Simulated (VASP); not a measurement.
Write the native input for VASP 6.6.1 that does the following.

```yaml
Task: single point
Functional: PBEsol
Potentials_or_basis: VASP PAW PBE potentials, release 64 (Er)
Cutoff: 600 eV
k_mesh: 8 × 8 × 8
Occupations: gaussian, width 0.15 eV
Spin: collinear spin, ferromagnetic start
Starting_moments: "[3.0] μB"
Dipole_correction: no
Further_INCAR_settings: ALGO = Normal; EDIFF = 1e-06; NBANDS = 21
```

The structure of Er lies in POSCAR:

```
Er
1.0
   -1.9779380000      1.9779380000      1.9779380000
    1.9779380000     -1.9779380000      1.9779380000
    1.9779380000      1.9779380000     -1.9779380000
Er
1
Direct
    0.0000000000      0.0000000000      0.0000000000
```

This isn't the form of Er at room conditions, which is hcp.

These files were run (other wordings do the same):

INCAR

```
  PREC = Accurate
  ENCUT = 600
  EDIFF = 1E-6
  ISMEAR = 0
  SIGMA = 0.15
  LREAL = F
  LASPH = T
  NELM = 200
  ALGO = Normal
  ISIF = 2
  LWAVE = F
  LCHARG = F
  ISPIN = 2
  MAGMOM = 3
  LORBIT = 11
  LMAXMIX = 6
  GGA = PS
  NBANDS = 21
  GGA_COMPAT = F
```

KPOINTS

```
regular mesh
0
Gamma
  8 8 8
```

Potentials or basis: VASP PAW PBE potentials, release 64 (Er).

The run is started by

```bash
$ cat potpaw_PBE.64/Er/POTCAR > POTCAR
$ mpirun -np 1 vasp_std > vasp.out
```

It gave:

```yaml
Pressure: 0.2 GPa
Net_moment: 2.22 μB per cell
Site_moments: Er +2.33 μB
Valence_electrons_inside_the_program's_atomic_spheres: Er 19.64
```

Caveat: the magnetic or orbital state may not be the lowest; the PAW data sets were made with another functional, which shifts forces and pressure a little.

It used 120 s of CPU time on 1 thread of Intel(R) Xeon(R) Processor (Emerald Rapids), with other jobs on the host.
